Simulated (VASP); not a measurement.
# PtSe2 in VASP: single point with r2SCAN

Aim: the single point of PtSe2 with r2SCAN.

Program: VASP 6.6.1. These are calculated values, not measurements. Logs are shortened: lines on timing, memory, paths and dates and some standing lists are left out, and cuts for length are marked.

## 1. The cell of the first run

The cell holds a slab with vacuum, 3 atoms: a = 3.777 Å, b = 3.721 Å, c = 30.062 Å, α = 90.00°, β = 90.00°, γ = 120.49°.

## 2. Single point, r2SCAN (uniaxial x strain +2.0%)

The input, POSCAR:

```
PtSe2
1.0
    3.7768429078      0.0000000000      0.0000000000
   -1.8884214539      3.2067077492      0.0000000000
    0.0000000000      0.0000000000     30.0620632936
Pt Se
1 2
Direct
    0.0000000000      0.0000000000      0.2993806484
    0.3353125848      0.6706251695      0.3425868079
    0.6646874152      0.3293748305      0.2561744888
```

The input, INCAR.step1:

```
SYSTEM = PtSe2
ALGO = Normal ; DIPOL = 0.5 0.5 0.299
EDIFF = 1E-4 ; ENCUT = 520
GGA = PE ; IDIPOL = 3
ISMEAR = 0 ; LASPH = .True.
LCHARG = .False. ; LDIPOL = .True.
LREAL = .False. ; LWAVE = .True.
NBANDS = 18 ; NELM = 60
PREC = Accurate ; SIGMA = 0.01
```

The input, INCAR.step2:

```
SYSTEM = PtSe2
ALGO = Normal ; DIPOL = 0.5 0.5 0.299
EDIFF = 1E-6 ; ENCUT = 520
IDIPOL = 3 ; ISIF = 2
ISMEAR = 0 ; ISTART = 1
LASPH = .True. ; LCHARG = .False.
LDIPOL = .True. ; LMIXTAU = .True.
LREAL = .False. ; LWAVE = .False.
METAGGA = R2SCAN ; NBANDS = 18
NELM = 60 ; PREC = Accurate
SIGMA = 0.01
```

The input, KPOINTS:

```
k-points
0
Gamma
  12 12 1
  0 0 0
```

Potentials or basis: VASP PAW PBE potentials, release 64 (Pt, Se).

The run is started by

```bash
cat potpaw_PBE.64/Pt/POTCAR potpaw_PBE.64/Se/POTCAR > POTCAR
cp INCAR.step1 INCAR
mpirun -np 1 vasp_std > vasp.out
cp INCAR.step2 INCAR
mpirun -np 1 vasp_std > vasp.out
```

OUTCAR:

```text
SYSTEM = PtSe2
   EDIFF = 1E-6
   ENCUT = 520
   ISIF = 2
   ISMEAR = 0
   ISTART = 1
   LASPH = .True.
   LREAL = .False.
   METAGGA = R2SCAN
   NELM = 60
   PREC = Accurate

 ion  position               nearest neighbor table
   1  0.000  0.000  0.299-   2 2.51   3 2.51   2 2.52   2 2.52   3 2.52   3 2.52
   2  0.335  0.671  0.343-   1 2.51   1 2.52   1 2.52
   3  0.665  0.329  0.256-   1 2.51   1 2.52   1 2.52

  Warning from LATTYP: Monoclinic adjustment (A1->A3, A2->A1, A3->A2)!
  LATTYP: Found a base centered orthorhombic cell.
 ALAT       =     3.7768429078
 B/A-ratio  =     1.6980890270
 C/A-ratio  =     7.9595747103

  Lattice vectors:

 A1 = (   1.8884214539,  -3.2067077492,   0.0000000000)
 A2 = (   1.8884214539,   3.2067077492,   0.0000000000)
 A3 = (   0.0000000000,   0.0000000000,  30.0620632936)

Analysis of symmetry for initial positions (statically):
=====================================================================
 Subroutine PRICEL returns:
 Original cell was already a primitive cell.

 Routine SETGRP: Setting up the symmetry group for a
 base centered orthorhombic supercell.

 Subroutine GETGRP returns: Found  4 space group operations
 (whereof  2 operations were pure point group operations)
 out of a pool of  8 trial point group operations.

The static configuration has the point symmetry C_1h.
 The point group associated with its full space group is C_2h.

Analysis of symmetry for dynamics (positions and initial velocities):
=====================================================================
 Subroutine PRICEL returns:
 Original cell was already a primitive cell.

 Routine SETGRP: Setting up the symmetry group for a
 base centered orthorhombic supercell.

 Subroutine GETGRP returns: Found  4 space group operations
 (whereof  2 operations were pure point group operations)
 out of a pool of  8 trial point group operations.

The dynamic configuration has the point symmetry C_1h.
 The point group associated with its full space group is C_2h.

 Subroutine INISYM returns: Found  4 space group operations
 (whereof  2 operations are pure point group operations),
 and found     1 'primitive' translations

----------------------------------------------------------------------------------------

                                     Primitive cell

  volume of cell :     364.0886

  direct lattice vectors                    reciprocal lattice vectors
     3.776842908  0.000000000  0.000000000     0.264771404  0.155923158  0.000000000
    -1.888421454  3.206707749  0.000000000     0.000000000  0.311846317  0.000000000
     0.000000000  0.000000000 30.062063294     0.000000000  0.000000000  0.033264516

  length of vectors
     3.776842908  3.721439261 30.062063294     0.307271749  0.311846317  0.033264516

  position of ions in fractional coordinates (direct lattice)
     0.000000000  0.000000000  0.299380648
     0.335312585  0.670625169  0.342586808
     0.664687415  0.329374831  0.256174489

  ion indices of the primitive-cell ions
   primitive index   ion index
                 1           1
                 2           2
                 3           3

----------------------------------------------------------------------------------------

 KPOINTS: k-points

Automatic generation of k-mesh.
 Grid dimensions read from file:
 generate k-points for:   12   12    1

 Generating k-lattice:

  Cartesian coordinates                     Fractional coordinates (reciprocal lattice)
     0.022064284  0.012993597  0.000000000     0.083333333 -0.000000000  0.000000000
     0.000000000  0.025987193  0.000000000     0.000000000  0.083333333  0.000000000
     0.000000000  0.000000000  0.033264516     0.000000000  0.000000000  1.000000000

  Length of vectors
     0.025605979  0.025987193  0.033264516

  Shift w.r.t. Gamma in fractional coordinates (k-lattice)
     0.000000000  0.000000000  0.000000000

 Subroutine IBZKPT returns following result:
 ===========================================

 Found     43 irreducible k-points:

 Following reciprocal coordinates:
            Coordinates               Weight
  0.000000  0.000000  0.000000      1.000000
  0.083333  0.000000  0.000000      4.000000
  0.166667  0.000000  0.000000      4.000000
  0.250000  0.000000  0.000000      4.000000
  0.333333  0.000000  0.000000      4.000000
  0.416667  0.000000  0.000000      4.000000
[... 16 lines left out ...]
  0.333333  0.166667  0.000000      4.000000
  0.416667  0.166667  0.000000      4.000000
 [... further k-points ...]
   k-points           NKPTS =     43   k-points in BZ     NKDIM =     43   number of bands    NBANDS=     18
   number of dos      NEDOS =    301   number of ions     NIONS =      3
   total plane-waves  NPLWV = 175616
   dimension x,y,z NGX =    28 NGY =   28 NGZ =  224
   dimension x,y,z NGXF=    56 NGYF=   56 NGZF=  448
   ions per type =               1   2
   NGX,Y,Z   is equivalent  to a cutoff of  12.32, 12.51, 12.39 a.u.
   NGXF,Y,Z  is equivalent  to a cutoff of  24.65, 25.02, 24.77 a.u.
 SYSTEM =  PtSe2
   PREC   = accura    normal or accurate (medium, high low for compatibility)
   ISTART =      1    job   : 0-new  1-cont  2-samecut
   ICHARG =      0    charge: 1-file 2-atom 10-const
   ISPIN  =      1    spin polarized calculation?
   LNONCOLLINEAR =      F non collinear calculations
   LSORBIT =      F    spin-orbit coupling
   LASPH  =      T    aspherical Exc in radial PAW
   ENCUT  =  520.0 eV  38.22 Ry    6.18 a.u.   7.02  6.92 55.90*2*pi/ulx,y,z
   NELM   =     60;   NELMIN=  2; NELMDL=  0     # of ELM steps
   EDIFF  = 0.1E-05   stopping-criterion for ELM
   LREAL  =      F    real-space projection
   EDIFFG = 0.1E-04   stopping-criterion for IOM
   NSW    =      0    number of steps for IOM
   IBRION =     -1    ionic relax: 0-MD 1-quasi-New 2-CG
   NFREE  =      0    steps in history (QN), initial steepest desc. (CG)
   ISIF   =      2    stress and relaxation
   ISYM   =      2    0-nonsym 1-usesym 2-fastsym
   POTIM  = 0.5000    time-step for ionic-motion
   TEBEG  =    0.0;   TEEND  =   0.0 temperature during run
   PSTRESS=    0.0 pullay stress
   NELECT =      22.0000    total number of electrons
   NUPDOWN=      -1.0000    fix difference up-down
   EMIN   =  10.00;   EMAX   =-10.00  energy-range for DOS
   EFERMI =   0.00;   METHOD = LEGACY
   ISMEAR =     0;   SIGMA  =   0.01  broadening in eV -4-tet -1-fermi 0-gaus
   EFERMI_NEDOS =   21; number of points for ismear=-14 and -15
   IALGO  =     38    algorithm
   IMIX   =      4    mixing-type and parameters
     AMIX     =   0.40;   BMIX     =  1.00
     AMIX_MAG =   1.60;   BMIX_MAG =  1.00
  volume/ion in A,a.u.               =     121.36       819.00
  Fermi-wavevector in a.u.,A,eV,Ry     =   0.642412  1.213982  5.615024  0.412693
  Thomas-Fermi vector in A             =   1.709073
   LORBIT       =      0    0 simple, 1 ext, 2 COOP (PROOUT), +10 PAW based schemes
   METAGGA = R2SCAN    functional components
   LHFCALC =     F    Hartree Fock is set to
   AEXX    =    0.0000 exact exchange contribution
   IVDW    =     0    specifies the selected vdW correction
   LEPSILON=     F    determine dielectric tensor
   LRPA    =     F    only Hartree local field effects (RPA)
 non-spin polarized calculation
 Gauss-broadening in eV      SIGMA  =   0.01
  energy-cutoff  :      520.00
  volume of cell :      364.09
 maximum number of plane-waves:      9842
   NGX = 13   NGY = 13   NGZ =111

 dipolmoment           0.000000      0.000000     -0.000001 electrons x Angstroem

 number of electron      21.9999999 magnetization

 dipolmoment           0.000000      0.000000      0.000001 electrons x Angstroem

 Free energy of the ion-electron system (eV)
  ---------------------------------------------------
  ext. energy  EPLUGINS =         0.00000000
  ---------------------------------------------------
  free energy    TOTEN  =       -81.43155171 eV

  energy without entropy =      -81.43155171  energy(sigma->0) =      -81.43155171

 E-fermi :  -4.0367     XC(G=0):  -2.2078

 val. band max:       -4.1178598979   @ k =   0.0000   0.0000   0.0000
 cond. band min:      -2.5663409073   @ k =   0.2500   0.0000   0.0000
 fundamental gap:      1.5515189907
 Fermi energy:        -4.0366505814

 k-point     1 :       0.0000    0.0000    0.0000
  band No.  band energies     occupation
      1     -18.6661      2.00000
      2     -16.7573      2.00000
      3      -9.4541      2.00000
      4      -9.4059      2.00000
      5      -9.3523      2.00000
      6      -7.1581      2.00000
[... 10 lines left out ...]
     17       2.0095      0.00000
     18       2.4184      0.00000

 k-point     2 :       0.0833    0.0000    0.0000
  band No.  band energies     occupation
      1     -18.5901      2.00000
      2     -16.7656      2.00000
      3      -9.4505      2.00000
      4      -9.3653      2.00000
      5      -9.2800      2.00000
      6      -7.2499      2.00000
[... 10 lines left out ...]
     17       2.3422      0.00000
     18       2.5465      0.00000

 k-point     3 :       0.1667    0.0000    0.0000
  band No.  band energies     occupation
      1     -18.3716      2.00000
      2     -16.7899      2.00000
      3      -9.4428      2.00000
      4      -9.2389      2.00000
      5      -9.0735      2.00000
      6      -7.6073      2.00000
[... 10 lines left out ...]
     17       2.6075      0.00000
     18       2.7546      0.00000

 k-point     4 :       0.2500    0.0000    0.0000
  band No.  band energies     occupation
      1     -18.0420      2.00000
      2     -16.8276      2.00000
      3      -9.4256      2.00000
      4      -9.0776      2.00000
      5      -8.8434      2.00000
      6      -8.1420      2.00000
[... 375 lines left out ...]
      4      -9.1288      2.00000
      5      -8.6659      2.00000
      6      -7.9777      2.00000
[... 10 lines left out ...]
     17       3.8981      0.00000
     18       4.0774      0.00000

 k-point    23 :       0.3333    0.1667    0.0000
  band No.  band energies     occupation
      1     -17.1905      2.00000
      2     -16.9397      2.00000
      3      -9.9628      2.00000
      4      -9.0557      2.00000
      5      -8.4675      2.00000
      6      -7.7983      2.00000
[... 10 lines left out ...]
     17       4.6662      0.00000
     18       4.8017      0.00000

 k-point    24 :       0.4167    0.1667    0.0000
  band No.  band energies     occupation
      1     -17.0574      2.00000
      2     -16.9788      2.00000
      3     -10.1285      2.00000
      4      -9.0649      2.00000
      5      -8.2819      2.00000
      6      -7.7760      2.00000
[... 10 lines left out ...]
     17       4.9061      0.00000
     18       5.0303      0.00000

 [... further k-points ...]

------------------------ aborting loop because EDIFF is reached ----------------------------------------

 vacuum level on the upper side and lower side of the slab       (xc-potential included)        -0.008        -0.008

  FORCE on cell =-STRESS in cart. coord.  units (eV):
  Direction    XX          YY          ZZ          XY          YZ          ZX
  --------------------------------------------------------------------------------------
  -------------------------------------------------------------------------------------
  Total       -1.1877689     -0.3002485      0.0060306      0.0000000      0.0006479      0.0000000
  in kB       -5.2267949     -1.3212479      0.0265376      0.0000000      0.0028511      0.0000000
  external PRESSURE =      -2.1738351 kB  Pullay stress =       0.0000000 kB

 VOLUME and BASIS-vectors are now :
 -----------------------------------------------------------------------------
  energy-cutoff  :      520.00
  volume of cell :      364.09
      direct lattice vectors                 reciprocal lattice vectors
     3.776842908  0.000000000  0.000000000     0.264771404  0.155923158  0.000000000
    -1.888421454  3.206707749  0.000000000     0.000000000  0.311846317  0.000000000
     0.000000000  0.000000000 30.062063294     0.000000000  0.000000000  0.033264516

 POSITION                                       TOTAL-FORCE (eV/Angst)
 -----------------------------------------------------------------------------------
      0.00000      0.00000      9.00000         0.000000      0.000000      0.000000
      0.00000      2.15050     10.29887         0.000000      0.000211      0.007339
      1.88842      1.05621      7.70113        -0.000000     -0.000211     -0.007339
 -----------------------------------------------------------------------------------
    total drift:                               -0.000000      0.000001      0.000113

  FREE ENERGIE OF THE ION-ELECTRON SYSTEM (eV)
  ---------------------------------------------------
  free  energy   TOTEN  =       -81.4315517084 eV

  energy  without entropy=      -81.4315517084  energy(sigma->0) =      -81.43155171

 vacuum level on the upper side and lower side of the slab         1.846         1.846
```

Run time: 18 min. Hardware: 1 thread of Intel Xeon Platinum 8488C (Sapphire Rapids), shared host; peak memory 0.65 GiB.

Results:

| Quantity | Value |
| --- | --- |
| Free energy | -81.4316 eV |
| Largest force | 0.007 eV/Å |
| Band gap on the k mesh | 1.55 eV (least direct gap 1.74 eV) |

Forces on the atoms (eV/Å):
```
Pt   0.000  0.000  0.000
Se   0.000  0.000  0.007
Se   0.000  0.000 -0.007
```

Caveat: the cell differs from its parent crystal (uniaxial x strain +2.0%); the PAW data sets were made with another functional, which shifts forces and pressure a little; spin-orbit coupling is left out, which moves the levels of the heavy elements.
